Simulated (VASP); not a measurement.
# GaP (F-43m) in VASP: single point with PBE

Aim: the single point of GaP with PBE.

Everything below comes from runs of VASP 6.6.1. Logs are shortened: lines on timing, memory, paths and dates and some standing lists are left out, and cuts for length are marked.

### Step 1. The cell of the first run

It takes space group F-43m (No. 216, cubic). Conventional cell: a = 5.505 Å, b = 5.505 Å, c = 5.505 Å, α = 90.00°, β = 90.00°, γ = 90.00°. Within 3.1 Å of Ga (site symmetry -43m) lie 4 P at 2.38 Å. Within 3.1 Å of P (site symmetry -43m) lie 4 Ga at 2.38 Å.

### Step 2. Single point, PBE

INCAR reads:

```
PREC = Accurate ; ENCUT = 500
EDIFF = 1E-6 ; ISMEAR = 0
SIGMA = 0.01 ; LREAL = F
LASPH = T ; NELM = 120
ALGO = Normal ; ISIF = 2
LWAVE = F ; LCHARG = T
GGA = PE ; LELF = T
LVHAR = T ; NBANDS = 16
GGA_COMPAT = F
```

KPOINTS reads:

```
regular mesh
0
Gamma
  8 8 8
```

POSCAR reads:

```
GaP
1.0
    0.0000000000      2.7525584772      2.7525584772
    2.7525584772      0.0000000000      2.7525584772
    2.7525584772      2.7525584772      0.0000000000
Ga P
1 1
Direct
    0.0000000000      0.0000000000      0.0000000000
    0.7500000000      0.7500000000      0.7500000000
```

Potentials or basis: VASP PAW PBE potentials, release 64 (Ga_d, P).

The run is started by

```
$ cat potpaw_PBE.64/Ga_d/POTCAR potpaw_PBE.64/P/POTCAR > POTCAR
$ mpirun -np 1 vasp_std > vasp.out
```

OUTCAR:

```text
PREC = Accurate
   ENCUT = 500
   EDIFF = 1E-6
   ISMEAR = 0
   LREAL = F
   LASPH = T
   NELM = 120
   ISIF = 2
   GGA = PE

 ion  position               nearest neighbor table
   1  0.000  0.000  0.000-   2 2.38   2 2.38   2 2.38   2 2.38
   2  0.750  0.750  0.750-   1 2.38   1 2.38   1 2.38   1 2.38

  LATTYP: Found a face centered cubic cell.
 ALAT       =     5.5051169544

  Lattice vectors:

 A1 = (   0.0000000000,   2.7525584772,   2.7525584772)
 A2 = (   2.7525584772,   0.0000000000,   2.7525584772)
 A3 = (   2.7525584772,   2.7525584772,   0.0000000000)

Analysis of symmetry for initial positions (statically):
=====================================================================
 Subroutine PRICEL returns:
 Original cell was already a primitive cell.

 Routine SETGRP: Setting up the symmetry group for a
 face centered cubic supercell.

 Subroutine GETGRP returns: Found 24 space group operations
 (whereof 24 operations were pure point group operations)
 out of a pool of 48 trial point group operations.

The static configuration has the point symmetry T_d .

Analysis of symmetry for dynamics (positions and initial velocities):
=====================================================================
 Subroutine PRICEL returns:
 Original cell was already a primitive cell.

 Routine SETGRP: Setting up the symmetry group for a
 face centered cubic supercell.

 Subroutine GETGRP returns: Found 24 space group operations
 (whereof 24 operations were pure point group operations)
 out of a pool of 48 trial point group operations.

The dynamic configuration has the point symmetry T_d .

 Subroutine INISYM returns: Found 24 space group operations
 (whereof 24 operations are pure point group operations),
 and found     1 'primitive' translations

----------------------------------------------------------------------------------------

                                     Primitive cell

  volume of cell :      41.7099

  direct lattice vectors                    reciprocal lattice vectors
     0.000000000  2.752558477  2.752558477    -0.181649184  0.181649184  0.181649184
     2.752558477  0.000000000  2.752558477     0.181649184 -0.181649184  0.181649184
     2.752558477  2.752558477  0.000000000     0.181649184  0.181649184 -0.181649184

  length of vectors
     3.892705530  3.892705530  3.892705530     0.314625615  0.314625615  0.314625615

  position of ions in fractional coordinates (direct lattice)
     0.000000000  0.000000000  0.000000000
     0.750000000  0.750000000  0.750000000

[... 76 lines left out ...]
   EDIFF  = 0.1E-05   stopping-criterion for ELM
   LREAL  =      F    real-space projection
   EDIFFG = 0.1E-04   stopping-criterion for IOM
   NSW    =      0    number of steps for IOM
   IBRION =     -1    ionic relax: 0-MD 1-quasi-New 2-CG
   NFREE  =      0    steps in history (QN), initial steepest desc. (CG)
   ISIF   =      2    stress and relaxation
   ISYM   =      2    0-nonsym 1-usesym 2-fastsym
   POTIM  = 0.5000    time-step for ionic-motion
   TEBEG  =    0.0;   TEEND  =   0.0 temperature during run
   PSTRESS=    0.0 pullay stress
   NELECT =      18.0000    total number of electrons
   NUPDOWN=      -1.0000    fix difference up-down
   EMIN   =  10.00;   EMAX   =-10.00  energy-range for DOS
   EFERMI =   0.00;   METHOD = LEGACY
   ISMEAR =     0;   SIGMA  =   0.01  broadening in eV -4-tet -1-fermi 0-gaus
   EFERMI_NEDOS =   21; number of points for ismear=-14 and -15
   IALGO  =     38    algorithm
   IMIX   =      4    mixing-type and parameters
     AMIX     =   0.40;   BMIX     =  1.00
     AMIX_MAG =   1.60;   BMIX_MAG =  1.00
  volume/ion in A,a.u.               =      20.85       140.74
  Fermi-wavevector in a.u.,A,eV,Ry     =   1.237141  2.337857 20.823951  1.530517
  Thomas-Fermi vector in A             =   2.371720
   LORBIT       =      0    0 simple, 1 ext, 2 COOP (PROOUT), +10 PAW based schemes
   GGA     = PE    functional components
   LHFCALC =     F    Hartree Fock is set to
   AEXX    =    0.0000 exact exchange contribution
   IVDW    =     0    specifies the selected vdW correction
   LEPSILON=     F    determine dielectric tensor
   LRPA    =     F    only Hartree local field effects (RPA)
 non-spin polarized calculation
 Gauss-broadening in eV      SIGMA  =   0.01
  energy-cutoff  :      500.00
  volume of cell :       41.71
 maximum number of plane-waves:      1067
   NGX = 15   NGY = 15   NGZ = 15

 number of electron      18.0000010 magnetization

 Free energy of the ion-electron system (eV)
  ---------------------------------------------------
  ext. energy  EPLUGINS =         0.00000000
  ---------------------------------------------------
  free energy    TOTEN  =        -9.12545985 eV

  energy without entropy =       -9.12545985  energy(sigma->0) =       -9.12545985

 E-fermi :   4.4138     XC(G=0):  -9.6974

 val. band max:        4.3517782420   @ k =   0.0000   0.0000   0.0000
 cond. band min:       5.9316018751   @ k =   0.0000   0.0000   0.0000
 fundamental gap:      1.5798236331
 Fermi energy:         4.4138253656

 k-point     1 :       0.0000    0.0000    0.0000
  band No.  band energies     occupation
      1     -10.1519      2.00000
      2     -10.1519      2.00000
      3     -10.1519      2.00000
      4     -10.0610      2.00000
      5     -10.0610      2.00000
      6      -7.9190      2.00000
[... 433 lines left out ...]
      3     -10.1130      2.00000
      4     -10.0654      2.00000
      5     -10.0544      2.00000
      6      -5.5609      2.00000
[... 8 lines left out ...]
     15      16.2467      0.00000
     16      16.6887      0.00000

 [... further k-points ...]

------------------------ aborting loop because EDIFF is reached ----------------------------------------

  FORCE on cell =-STRESS in cart. coord.  units (eV):
  Direction    XX          YY          ZZ          XY          YZ          ZX
  --------------------------------------------------------------------------------------
  -------------------------------------------------------------------------------------
  Total       -0.0099130     -0.0099130     -0.0099130      0.0000000      0.0000000     -0.0000000
  in kB       -0.3807821     -0.3807821     -0.3807821      0.0000000      0.0000000     -0.0000000
  external PRESSURE =      -0.3807821 kB  Pullay stress =       0.0000000 kB

 VOLUME and BASIS-vectors are now :
 -----------------------------------------------------------------------------
  energy-cutoff  :      500.00
  volume of cell :       41.71
      direct lattice vectors                 reciprocal lattice vectors
     0.000000000  2.752558477  2.752558477    -0.181649184  0.181649184  0.181649184
     2.752558477  0.000000000  2.752558477     0.181649184 -0.181649184  0.181649184
     2.752558477  2.752558477  0.000000000     0.181649184  0.181649184 -0.181649184

 POSITION                                       TOTAL-FORCE (eV/Angst)
 -----------------------------------------------------------------------------------
      0.00000      0.00000      0.00000         0.000000      0.000000      0.000000
      4.12884      4.12884      4.12884        -0.000000     -0.000000     -0.000000
 -----------------------------------------------------------------------------------
    total drift:                               -0.000001     -0.000001     -0.000001

  FREE ENERGIE OF THE ION-ELECTRON SYSTEM (eV)
  ---------------------------------------------------
  free  energy   TOTEN  =        -9.1254598491 eV

  energy  without entropy=       -9.1254598491  energy(sigma->0) =       -9.12545985
```

OSZICAR:

```text
N       E                     dE             d eps       ncg     rms          rms(c)
DAV:   1     0.786609067933E+02    0.78661E+02   -0.88955E+03   960   0.156E+03
DAV:   2    -0.318703184249E+01   -0.81848E+02   -0.77350E+02  1088   0.306E+02
DAV:   3    -0.928668298414E+01   -0.60997E+01   -0.60790E+01  1152   0.649E+01
DAV:   4    -0.938432257314E+01   -0.97640E-01   -0.97617E-01  1160   0.885E+00
DAV:   5    -0.938636394687E+01   -0.20414E-02   -0.20413E-02  1144   0.115E+00    0.411E+00
DAV:   6    -0.914938994912E+01    0.23697E+00   -0.37638E-01  1456   0.101E+01    0.270E+00
DAV:   7    -0.912456281326E+01    0.24827E-01   -0.89797E-02  1224   0.197E+00    0.109E+00
DAV:   8    -0.912490433788E+01   -0.34152E-03   -0.12981E-02  1080   0.136E+00    0.176E-01
DAV:   9    -0.912530899240E+01   -0.40465E-03   -0.13138E-03  1184   0.505E-01    0.821E-02
DAV:  10    -0.912538601588E+01   -0.77023E-04   -0.11312E-04  1440   0.110E-01    0.414E-02
DAV:  11    -0.912546022465E+01   -0.74209E-04   -0.10252E-04  1112   0.831E-02    0.504E-03
DAV:  12    -0.912545984911E+01    0.37554E-06   -0.28619E-06  1088   0.214E-02
   1 F= -.91254598E+01 E0= -.91254598E+01  d E =-.630189E-21
```

stdout:

```text
POSCAR found type information on POSCAR GaP
 POSCAR found :  2 types and       2 ions
 scaLAPACK will be used
 LDA part: xc-table for (Slater+PW92), standard interpolation
 POSCAR, INCAR and KPOINTS ok, starting setup
 FFT: planning ... GRIDC
 FFT: planning ... GRID_SOFT
 FFT: planning ... GRID
 WAVECAR not read
 entering main loop
```

It took 15 s on 1 thread of Intel Xeon 8481C, shared host; peak memory 0.16 GiB.

Results:

- Free energy: -9.1255 eV
- Pressure: 0.0 GPa
- Band gap on the k mesh: 1.58 eV

A k mesh can miss the band edges.
